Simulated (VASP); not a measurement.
Wanted: the native input for a VASP 6.6.1 run.

```
Task                   : single point
Functional             : PBEsol
Potentials or basis    : VASP PAW PBE potentials, release 64 (Mg)
Cutoff                 : 600 eV
k mesh                 : 5 × 5 × 5
Occupations            : methfessel-paxton, width 0.15 eV
Spin                   : no spin polarisation
Dipole correction      : no
Further INCAR settings : ALGO = Normal; EDIFF = 1e-06; NBANDS = 10
```

The structure of Mg lies in POSCAR:

```
Mg
1.0
    4.4458640800      0.0000000000      0.0000000000
    0.0000000000      4.4458640800      0.0000000000
    0.0000000000      0.0000000000      4.4458640800
Mg
3
Direct
    0.5000000000      0.5000000000      0.0000000000
    0.5000000000      0.0000000000      0.5000000000
    0.0000000000      0.5000000000      0.5000000000
```

This isn't the form of Mg at room conditions, which is hcp.

The input as run:

INCAR

```
SYSTEM = Mg
PREC     = Accurate       ! precision mode
ENCUT    = 600            ! plane-wave cutoff, eV
EDIFF    = 1E-6           ! SCF threshold, eV
ISMEAR   = 1              ! smearing method
SIGMA    = 0.15           ! smearing width, eV
LREAL    = .FALSE.        ! projectors in reciprocal space
LASPH    = .TRUE.         ! aspherical terms in the spheres
NELM     = 120            ! most SCF steps
ALGO     = Normal         ! electronic algorithm
ISIF     = 2              ! what is computed and relaxed
LWAVE    = .FALSE.        ! write WAVECAR
LCHARG   = .FALSE.        ! write CHGCAR
GGA      = PS             ! functional
NBANDS   = 10             ! bands
GGA_COMPAT= .FALSE.
```

KPOINTS

```
regular mesh
0
G
  5 5 5
  0 0 0
```

Potentials or basis: VASP PAW PBE potentials, release 64 (Mg).

Command:

```sh
$ cat potpaw_PBE.64/Mg/POTCAR > POTCAR
$ mpirun -np 1 vasp_std > vasp.out
```

Results of the run:

| Quantity | Value |
| --- | --- |
| Pressure | -1.4 GPa |
| Band gap on the k mesh | zero (bands 3 and 4 overlap by 2.83 eV) |

Caveat: the PAW data sets were made with another functional, which shifts forces and pressure a little.

Wall time 20 s on 1 thread of Intel Xeon 8259CL (shared host), peak memory 0.2 GiB.
